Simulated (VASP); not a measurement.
A run of VASP 6.6.1:

INCAR

```
SYSTEM = Cd3Pt
PREC = Accurate ; ENCUT = 520
EDIFF = 1E-6 ; ISMEAR = 0
SIGMA = 0.1 ; LREAL = .FALSE.
LASPH = .TRUE. ; NELM = 100
ALGO = Fast ; ISIF = 2
LWAVE = .FALSE. ; LCHARG = .TRUE.
GGA = PE ; LELF = .TRUE.
LVHAR = .TRUE. ; NBANDS = 31
```

KPOINTS

```
regular mesh
0
G
  14 14 14
  0 0 0
```

POSCAR

```
Cd3Pt
1.0
   -2.0760022900      2.0760022900      4.3156790800
    2.0760022900     -2.0760022900      4.3156790800
    2.0760022900      2.0760022900     -4.3156790800
Cd Pt
3 1
Direct
    0.7500000000      0.2500000000      0.5000000000
    0.2500000000      0.7500000000      0.5000000000
    0.5000000000      0.5000000000      0.0000000000
    0.0000000000      0.0000000000      0.0000000000
```

Potentials or basis: VASP PAW PBE potentials, release 64 (Cd, Pt).

The run is started by

```bash
$ cat potpaw_PBE.64/Cd/POTCAR potpaw_PBE.64/Pt/POTCAR > POTCAR
$ mpirun -np 1 vasp_std > vasp.out
```

Hardware: 1 thread of Intel(R) Xeon(R) 6975P-C (Granite Rapids), with other jobs on the host.

Q: How long does it take, and how much memory?

A: Run time: 4.7 min on 1 thread of Intel(R) Xeon(R) 6975P-C (Granite Rapids), on a shared host, peak memory 0.61 GiB. Counts: scf iterations 13, k points 244.
